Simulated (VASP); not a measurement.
# Ga3As3CO in VASP: single point with PBE+D3(BJ)

Aim: the single point of Ga3As3CO with PBE+D3(BJ).

Program: VASP 6.6.1. These are calculated values, not measurements. Logs are shortened: lines on timing, memory, paths and dates and some standing lists are left out, and cuts for length are marked.

**1. The cell of the first run**

The cell holds a slab with vacuum, 8 atoms: a = 4.014 Å, b = 5.676 Å, c = 23.335 Å, α = 90.00°, β = 90.00°, γ = 90.00°.

**2. Single point, PBE+D3(BJ)**

Contents of INCAR:

```
PREC     = Accurate       # precision mode
ENCUT    = 520            # plane-wave cutoff, eV
EDIFF    = 1E-6           # SCF threshold, eV
ISMEAR   = 0              # smearing method
SIGMA    = 0.05           # smearing width, eV
LREAL    = F              # projectors in reciprocal space
LASPH    = T              # aspherical terms in the spheres
NELM     = 100            # most SCF steps
ALGO     = Normal         # electronic algorithm
ISIF     = 2              # what is computed and relaxed
LWAVE    = F              # write WAVECAR
LCHARG   = F              # write CHGCAR
LDIPOL   = T            
IDIPOL   = 3            
DIPOL    = 0.5 0.5 0.326
GGA      = PE             # functional
IVDW     = 12             # dispersion correction
NBANDS   = 42             # bands
```

Contents of KPOINTS:

```
regular mesh
0
Gamma
  7 5 1
```

Contents of POSCAR:

```
Ga3As3CO
1.0
    4.0137031111      0.0000000000      0.0000000000
    0.0000000000      5.6762333751      0.0000000000
    0.0000000000      0.0000000000     23.3352699083
Ga As O C
3 3 1 1
Direct
    0.5000000000      0.5000000000      0.1714143447
    0.0000000000      0.0653835255      0.2680035048
    0.5000000000      0.4894639609      0.3228546357
    0.0000000000      0.2500000000      0.1714143447
    0.5000000000      0.8102208698      0.2504948966
    0.0000000000      0.2887573198      0.3593388866
    0.0000000000      0.2887573198      0.5093264383
    0.0000000000      0.2887573198      0.5586080624
```

Potentials or basis: VASP PAW PBE potentials, release 64 (Ga_d, As, O, C).

Command:

```bash
$ cat potpaw_PBE.64/Ga_d/POTCAR potpaw_PBE.64/As/POTCAR potpaw_PBE.64/O/POTCAR potpaw_PBE.64/C/POTCAR > POTCAR
$ mpirun -np 1 vasp_std > vasp.out
```

OUTCAR:

```text
PREC = Accurate
   ENCUT = 520
   EDIFF = 1E-6
   ISMEAR = 0
   LREAL = F
   LASPH = T
   NELM = 100
   ISIF = 2
   GGA = PE
   IVDW = 12
 IVDW          = 12

 ion  position               nearest neighbor table
   1  0.500  0.500  0.171-   4 2.46   4 2.46   5 2.55
   2  0.000  0.065  0.268-   6 2.48   4 2.49   5 2.51   5 2.51
   3  0.500  0.489  0.323-   6 2.46   6 2.46   5 2.48
   4  0.000  0.250  0.171-   1 2.46   1 2.46   2 2.49
   5  0.500  0.810  0.250-   3 2.48   2 2.51   2 2.51   1 2.55
   6  0.000  0.289  0.359-   3 2.46   3 2.46   2 2.48
   7  0.000  0.289  0.509-   8 1.15
   8  0.000  0.289  0.559-   7 1.15

  LATTYP: Found a simple orthorhombic cell.
 ALAT       =     4.0137031111
 B/A-ratio  =     1.4142135624
 C/A-ratio  =     5.8139003465

  Lattice vectors:

 A1 = (   4.0137031111,   0.0000000000,   0.0000000000)
 A2 = (   0.0000000000,   5.6762333751,   0.0000000000)
 A3 = (   0.0000000000,   0.0000000000,  23.3352699083)

Analysis of symmetry for initial positions (statically):
=====================================================================
 Subroutine PRICEL returns:
 Original cell was already a primitive cell.

 Routine SETGRP: Setting up the symmetry group for a
 simple orthorhombic supercell.

 Subroutine GETGRP returns: Found  2 space group operations
 (whereof  2 operations were pure point group operations)
 out of a pool of  8 trial point group operations.

The static configuration has the point symmetry C_1h.

Analysis of symmetry for dynamics (positions and initial velocities):
=====================================================================
 Subroutine PRICEL returns:
 Original cell was already a primitive cell.

 Routine SETGRP: Setting up the symmetry group for a
 simple orthorhombic supercell.

 Subroutine GETGRP returns: Found  2 space group operations
 (whereof  2 operations were pure point group operations)
 out of a pool of  8 trial point group operations.

The dynamic configuration has the point symmetry C_1h.

 Subroutine INISYM returns: Found  2 space group operations
 (whereof  2 operations are pure point group operations),
 and found     1 'primitive' translations

----------------------------------------------------------------------------------------

                                     Primitive cell

  volume of cell :     531.6408

  direct lattice vectors                    reciprocal lattice vectors
     4.013703111  0.000000000  0.000000000     0.249146480  0.000000000  0.000000000
     0.000000000  5.676233375  0.000000000     0.000000000  0.176173165  0.000000000
     0.000000000  0.000000000 23.335269908     0.000000000  0.000000000  0.042853586

  length of vectors
     4.013703111  5.676233375 23.335269908     0.249146480  0.176173165  0.042853586

  position of ions in fractional coordinates (direct lattice)
     0.500000000  0.500000000  0.171414345
     0.000000000  0.065383526  0.268003505
     0.500000000  0.489463961  0.322854636
     0.000000000  0.250000000  0.171414345
     0.500000000  0.810220870  0.250494897
     0.000000000  0.288757320  0.359338887
     0.000000000  0.288757320  0.509326438
     0.000000000  0.288757320  0.558608062

  ion indices of the primitive-cell ions
   primitive index   ion index
                 1           1
                 2           2
                 3           3
                 4           4
                 5           5
                 6           6
                 7           7
                 8           8

----------------------------------------------------------------------------------------

 KPOINTS: regular mesh

Automatic generation of k-mesh.
 Grid dimensions read from file:
 generate k-points for:    7    5    1

 Generating k-lattice:

  Cartesian coordinates                     Fractional coordinates (reciprocal lattice)
     0.035592354  0.000000000  0.000000000     0.142857143  0.000000000  0.000000000
     0.000000000  0.035234633  0.000000000     0.000000000  0.200000000  0.000000000
     0.000000000  0.000000000  0.042853586     0.000000000  0.000000000  1.000000000

  Length of vectors
     0.035592354  0.035234633  0.042853586

  Shift w.r.t. Gamma in fractional coordinates (k-lattice)
     0.000000000  0.000000000  0.000000000

 Subroutine IBZKPT returns following result:
 ===========================================

 Found     12 irreducible k-points:

 Following reciprocal coordinates:
            Coordinates               Weight
  0.000000  0.000000  0.000000      1.000000
  0.142857  0.000000  0.000000      2.000000
  0.285714  0.000000  0.000000      2.000000
  0.428571  0.000000  0.000000      2.000000
  0.000000  0.200000  0.000000      2.000000
  0.142857  0.200000  0.000000      4.000000
  0.285714  0.200000  0.000000      4.000000
  0.428571  0.200000  0.000000      4.000000
  0.000000  0.400000  0.000000      2.000000
  0.142857  0.400000  0.000000      4.000000
  0.285714  0.400000  0.000000      4.000000
  0.428571  0.400000  0.000000      4.000000
   k-points           NKPTS =     12   k-points in BZ     NKDIM =     12   number of bands    NBANDS=     42
   number of dos      NEDOS =    301   number of ions     NIONS =      8
   total plane-waves  NPLWV = 226800
   dimension x,y,z NGX =    30 NGY =   42 NGZ =  180
   dimension x,y,z NGXF=    60 NGYF=   84 NGZF=  360
   ions per type =               3   3   1   1
   NGX,Y,Z   is equivalent  to a cutoff of  12.43, 12.30, 12.82 a.u.
   NGXF,Y,Z  is equivalent  to a cutoff of  24.85, 24.60, 25.65 a.u.
 SYSTEM =  unknown system
   PREC   = accura    normal or accurate (medium, high low for compatibility)
   ISTART =      0    job   : 0-new  1-cont  2-samecut
   ICHARG =      2    charge: 1-file 2-atom 10-const
   ISPIN  =      1    spin polarized calculation?
   LNONCOLLINEAR =      F non collinear calculations
   LSORBIT =      F    spin-orbit coupling
   LASPH  =      T    aspherical Exc in radial PAW
   ENCUT  =  520.0 eV  38.22 Ry    6.18 a.u.   7.46 10.55 43.39*2*pi/ulx,y,z
   NELM   =    100;   NELMIN=  2; NELMDL= -5     # of ELM steps
   EDIFF  = 0.1E-05   stopping-criterion for ELM
   LREAL  =      F    real-space projection
   EDIFFG = 0.1E-04   stopping-criterion for IOM
   NSW    =      0    number of steps for IOM
   IBRION =     -1    ionic relax: 0-MD 1-quasi-New 2-CG
   NFREE  =      0    steps in history (QN), initial steepest desc. (CG)
   ISIF   =      2    stress and relaxation
   ISYM   =      2    0-nonsym 1-usesym 2-fastsym
   POTIM  = 0.5000    time-step for ionic-motion
   TEBEG  =    0.0;   TEEND  =   0.0 temperature during run
   PSTRESS=    0.0 pullay stress
   NELECT =      64.0000    total number of electrons
   NUPDOWN=      -1.0000    fix difference up-down
   EMIN   =  10.00;   EMAX   =-10.00  energy-range for DOS
   EFERMI =   0.00;   METHOD = LEGACY
   ISMEAR =     0;   SIGMA  =   0.05  broadening in eV -4-tet -1-fermi 0-gaus
   EFERMI_NEDOS =   21; number of points for ismear=-14 and -15
   IALGO  =     38    algorithm
   IMIX   =      4    mixing-type and parameters
     AMIX     =   0.40;   BMIX     =  1.00
     AMIX_MAG =   1.60;   BMIX_MAG =  1.00
  volume/ion in A,a.u.               =      66.46       448.46
  Fermi-wavevector in a.u.,A,eV,Ry     =   0.808342  1.527546  8.890285  0.653418
  Thomas-Fermi vector in A             =   1.917130
   LORBIT       =      0    0 simple, 1 ext, 2 COOP (PROOUT), +10 PAW based schemes
   GGA     = PE    functional components
   LHFCALC =     F    Hartree Fock is set to
   AEXX    =    0.0000 exact exchange contribution
   IVDW    =    12    specifies the selected vdW correction
   LEPSILON=     F    determine dielectric tensor
   LRPA    =     F    only Hartree local field effects (RPA)
 non-spin polarized calculation
 Gauss-broadening in eV      SIGMA  =   0.05
  energy-cutoff  :      520.00
  volume of cell :      531.64
 maximum number of plane-waves:     14367
 NGX is ok and might be reduce to    30

 dipolmoment           0.000000      0.000000     -0.000452 electrons x Angstroem

 number of electron      64.0000015 magnetization

 dipolmoment           0.000000      0.000000      0.047066 electrons x Angstroem

 Free energy of the ion-electron system (eV)
  ---------------------------------------------------
  ext. energy  EPLUGINS =         0.00000000
  ---------------------------------------------------
  free energy    TOTEN  =       -37.52248350 eV

  energy without entropy =      -37.52248350  energy(sigma->0) =      -37.52248350

 E-fermi :  -2.0573     XC(G=0):  -3.8241

 val. band max:       -2.2543114440   @ k =   0.0000   0.0000   0.0000
 cond. band min:      -1.8555721753   @ k =   0.4286   0.0000   0.0000
 fundamental gap:      0.3987392688
 Fermi energy:        -2.0573019718

 k-point     1 :       0.0000    0.0000    0.0000
  band No.  band energies     occupation
      1     -26.7404      2.00000
      2     -17.2349      2.00000
      3     -17.1725      2.00000
      4     -17.1580      2.00000
      5     -17.1349      2.00000
      6     -17.1131      2.00000
[... 34 lines left out ...]
     41       2.1819      0.00000
     42       2.1843      0.00000

 k-point     2 :       0.1429    0.0000    0.0000
  band No.  band energies     occupation
      1     -26.7388      2.00000
      2     -17.2317      2.00000
      3     -17.1697      2.00000
      4     -17.1574      2.00000
      5     -17.1341      2.00000
      6     -17.1157      2.00000
[... 439 lines left out ...]
     41       2.7289      0.00000
     42       3.1062      0.00000

 k-point    12 :       0.4286    0.4000    0.0000
  band No.  band energies     occupation
      1     -26.7319      2.00000
      2     -17.2161      2.00000
      3     -17.1571      2.00000
      4     -17.1528      2.00000
      5     -17.1330      2.00000
      6     -17.1310      2.00000
[... 34 lines left out ...]
     41       2.7406      0.00000
     42       3.0829      0.00000

------------------------ aborting loop because EDIFF is reached ----------------------------------------

 vacuum level on the upper side and lower side of the slab       (xc-potential included)         0.071        -0.281

 Edisp (eV)   -1.25371

 E8    (eV) :    -0.5702

  FORCE on cell =-STRESS in cart. coord.  units (eV):
  Direction    XX          YY          ZZ          XY          YZ          ZX
  --------------------------------------------------------------------------------------
  -------------------------------------------------------------------------------------
  Total      -2.09785    -2.65167    -0.50871     0.00000    -0.02694     0.00000
  in kB      -6.32217    -7.99118    -1.53307     0.00000    -0.08118     0.00000
  external pressure =       -5.28 kB  Pullay stress =        0.00 kB

 VOLUME and BASIS-vectors are now :
 -----------------------------------------------------------------------------
  energy-cutoff  :      520.00
  volume of cell :      531.64
      direct lattice vectors                 reciprocal lattice vectors
     4.013703111  0.000000000  0.000000000     0.249146480  0.000000000  0.000000000
     0.000000000  5.676233375  0.000000000     0.000000000  0.176173165  0.000000000
     0.000000000  0.000000000 23.335269908     0.000000000  0.000000000  0.042853586

 POSITION                                       TOTAL-FORCE (eV/Angst)
 -----------------------------------------------------------------------------------
      2.00685      2.83812      4.00000         0.000000     -0.317142      1.028347
      0.00000      0.37113      6.25393         0.000000      0.005839      0.010523
      2.00685      2.77831      7.53390         0.000000     -0.003475     -0.006989
      0.00000      1.41906      4.00000         0.000000      0.318710     -1.070243
      2.00685      4.59900      5.84537         0.000000      0.011623     -0.010101
      0.00000      1.63905      8.38527         0.000000     -0.022338     -0.004872
      0.00000      1.63905     11.88527         0.000000      0.010281      0.777321
      0.00000      1.63905     13.03527         0.000000     -0.003497     -0.723985
 -----------------------------------------------------------------------------------
    total drift:                                0.000000     -0.000915     -0.002001

  FREE ENERGIE OF THE ION-ELECTRON SYSTEM (eV)
  ---------------------------------------------------
  free  energy   TOTEN  =       -38.7761918378 eV

  energy  without entropy=      -38.7761918375  energy(sigma->0) =      -38.77619184

 vacuum level on the upper side and lower side of the slab         2.703         2.343
```

It took 10 min on 1 thread of AMD EPYC 7R13 (Zen 3), shared host; peak memory 0.62 GiB.

Results:

- Free energy: -38.7762 eV
- Largest force: 1.117 eV/Å
- Band gap on the k mesh: 0.40 eV (least direct gap 0.75 eV)
- Dispersion energy per atom: -0.157 eV

Forces in eV/Å, atoms in the order of the input:
```
Ga   0.000 -0.317  1.028
Ga   0.000  0.006  0.011
Ga   0.000 -0.003 -0.007
As   0.000  0.319 -1.070
As   0.000  0.012 -0.010
As   0.000 -0.022 -0.005
O    0.000  0.010  0.777
C    0.000 -0.003 -0.724
```

Levels at points of the mesh, in eV from the valence-band top:
```csv
k point,band 30,band 31,band 32,band 33,band 34,band 35
"(0.00, 0.00, 0.00)",-0.89,-0.85,0.00,0.75,1.62,2.31
```
